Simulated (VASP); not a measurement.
H20SO12: single point with PBE+D3(BJ)

H20SO12:

```
CELL_PARAMETERS angstrom
7.20483 0.00000 0.00000
0.00000 7.20483 0.00000
0.00000 0.00000 7.20483
ATOMIC_POSITIONS crystal
O 0.47510 0.40076 0.42123
O 0.97626 0.49632 0.97772
O 0.96720 0.48764 0.43984
O 0.55972 0.04951 0.07703
O 0.25287 0.75491 0.34414
O 0.87011 0.07886 0.32749
O 0.21197 0.21094 0.10724
O 0.05631 0.87695 0.88656
O 0.73109 0.22869 0.67101
O 0.63908 0.67841 0.20271
O 0.76125 0.74823 0.64521
O 0.47682 0.69458 0.82112
H 0.35057 0.35687 0.39455
H 0.52524 0.50130 0.34038
H 0.02262 0.62564 0.99268
H 0.95630 0.46677 0.85561
H 0.88551 0.40202 0.51132
H 0.87647 0.59307 0.39968
H 0.52554 0.09471 0.94961
H 0.49207 0.12746 0.16841
H 0.18611 0.65859 0.40005
H 0.16127 0.86463 0.29065
H 0.80260 0.17959 0.26778
H 0.78696 0.97603 0.31075
H 0.14308 0.17287 0.22051
H 0.11531 0.29118 0.05837
H 0.18302 0.83822 0.84819
H 0.08514 0.97454 0.96120
H 0.79404 0.15891 0.57824
H 0.62815 0.28790 0.58966
H 0.61292 0.77987 0.12322
H 0.71177 0.57763 0.15004
S 0.57181 0.81040 0.67932
```

```
Program             : VASP 6.6.1
Task                : single point
Functional          : PBE
Dispersion          : D3(BJ)
Potentials or basis : VASP PAW PBE potentials, release 64 (O, H, S)
Cutoff              : 520 eV
k mesh              : 1 × 1 × 1
Occupations         : fermi-dirac, width 0.05 eV
Spin                : no spin polarisation
```

```
Pressure                   : -0.9 GPa
Largest force              : 5.396 eV/Å
Band gap on the k mesh     : 2.39 eV
Dispersion energy per atom : -0.038 eV
```

Forces on the atoms (eV/Å):
```
O    1.021 -0.426  0.628
O    0.563  0.636  3.887
O   -1.838  1.263 -0.681
O   -0.096  0.434 -0.531
O   -0.290  4.827 -2.394
O    0.466  0.589  0.401
O   -0.559 -0.909  1.276
O    0.359 -3.438 -2.397
O   -1.977  1.683 -0.209
O    0.595 -1.705  2.329
O   -0.456  0.593 -0.475
O    0.019  1.227 -1.052
H    0.098  0.626 -0.587
H   -1.144 -0.086 -0.091
H   -0.294 -0.555 -0.696
H   -0.628 -0.238 -3.269
H    0.434  0.529 -0.006
H    1.550 -1.793  0.828
H    0.291 -0.070  1.550
H   -0.008 -0.342 -1.072
H   -1.866 -1.369  0.877
H    2.039 -3.348  1.700
H    0.125  0.066 -0.282
H   -0.308 -0.839 -0.228
H    0.434 -0.111 -0.387
H   -0.223  1.253 -0.697
H   -0.746 -0.086 -0.025
H    0.693  3.504  2.609
H    0.950 -1.242 -0.942
H    0.851 -0.430  1.060
H   -0.370  0.933 -1.289
H    0.245  0.580 -1.042
S    0.071 -1.758  1.211
```

Stress tensor (GPa, compression positive):
```
-1.74  1.46 -0.59
 1.46 -1.35  2.40
-0.59  2.40  0.51
```

Levels at points of the mesh, in eV from the valence-band top:
| k point | band 47 | band 48 | band 49 | band 50 | band 51 | band 52 |
| --- | --- | --- | --- | --- | --- | --- |
| (0.00, 0.00, 0.00) | -0.38 | -0.27 | 0.00 | 2.39 | 4.55 | 6.56 |

It took 79 s on 1 thread of Intel(R) Xeon(R) Processor (Emerald Rapids), with other jobs on the host, peak memory 0.39 GiB.

Caveat: the k points lie up to 0.87 Å⁻¹ apart; the atoms stand as in a frame of molecular dynamics.
